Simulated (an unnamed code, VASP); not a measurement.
# HgTe in VASP and in the unnamed code

File INCAR:

```
SYSTEM = HgTe
ALGO     = Normal         ! electronic algorithm
EDIFF    = 1E-7           ! SCF threshold, eV
ENCUT    = 520            ! plane-wave cutoff, eV
GGA      = PE             ! functional
ISIF     = 2              ! what is computed and relaxed
ISMEAR   = 0              ! smearing method
LASPH    = .TRUE.         ! aspherical terms in the spheres
LCHARG   = .FALSE.        ! write CHGCAR
LREAL    = .FALSE.        ! projectors in reciprocal space
LWAVE    = .FALSE.        ! write WAVECAR
NBANDS   = 36             ! bands
NELM     = 100            ! most SCF steps
PREC     = Accurate       ! precision mode
SIGMA    = 0.15           ! smearing width, eV
```

Contents of KPOINTS:

```
k-points
0
G
  16 16 6
  0 0 0
```

File POSCAR:

```
HgTe
1.0
    3.0715781730     -3.0715781730      0.0000000000
    3.0715781730      0.0000000000     -3.0715781730
    6.2874939132      6.2874939132      6.2874939132
Hg Te
3 3
Direct
    0.3333333333      0.3333333333      0.5699258770
    0.6666666667      0.6666666667      0.2442446421
    1.0000000000      0.0000000000      0.8956071119
    0.6666666667      0.6666666667      0.7327664944
    1.0000000000      0.0000000000      0.4070852595
    0.3333333333      0.3333333333      0.0814040247
```

Input for the unnamed code:

```yaml
crystal:
  lattice:
    - [3.071578173, -3.071578173, 0.0]
    - [3.071578173, 0.0, -3.071578173]
    - [6.2874939132, 6.2874939132, 6.2874939132]
  atoms:
    - { symbol: Hg, position: [0.3333333333, 0.3333333333, 0.569925877] }
    - { symbol: Hg, position: [0.6666666667, 0.6666666667, 0.2442446421] }
    - { symbol: Hg, position: [1.0, 0.0, 0.8956071119] }
    - { symbol: Te, position: [0.6666666667, 0.6666666667, 0.7327664944] }
    - { symbol: Te, position: [1.0, 0.0, 0.4070852595] }
    - { symbol: Te, position: [0.3333333333, 0.3333333333, 0.0814040247] }
basis:
  ecutwfc: 420
kpoints:
  mp_grid: { grid: [16, 16, 6] }
hamiltonian:
  xc: pbe
scf:
  occupations: { method: gaussian, width: 0.15 }
output:
  forces: true
  stress: true
  eigenvalues: true
```

Alike in both runs: task single point; functional PBE; k mesh 16 × 16 × 6; occupations gaussian, width 0.15 eV; no spin polarisation.

```csv
,VASP,unnamed code
version,VASP 6.6.1,unnamed code
potentials or method,"VASP PAW PBE potentials, release 64 (Hg, Te), cutoff 520 eV","scalar-relativistic, plane waves, PAW"
valence electrons in the cell,54,108
```

The unnamed code gave:

| Property | Result |
| --- | --- |
| gap on the k mesh at the Fermi level (eV) | none |
| pressure (GPa) | -0.8 |
| traceless stress, the component that is largest in VASP (GPa) | -0.22 |
| rms of the force components (eV/Å) | 0.103 |

Q: What did VASP give for the same quantities?

A: gap on the k mesh at the Fermi level (eV): none; pressure (GPa): -0.7; traceless stress, the component that is largest in VASP (GPa): -0.21; rms of the force components (eV/Å): 0.104.

Atom by atom the forces differ by 0.001 eV/Å (rms over components). A gap of «none» marks a metal or a gap that the smearing closes. VASP's potentials hold 54 valence electrons a cell and the unnamed code's 108, so a difference there can come from the potentials and not from the codes.

Spin-orbit coupling is off throughout.

How long it took:

- unnamed code: 51 s of wall time on 2 threads of an AMD EPYC 7B13 (Zen 3), started by `dft run input.yaml --threads 2 --pin off --max-ram 5120MiB --backend cpu --events-out ev --progress --plain --runs-dir out`.

Each run was timed once on a host shared with other jobs, which can slow it. A time includes anything else that the run computed. The unnamed code was a development build.
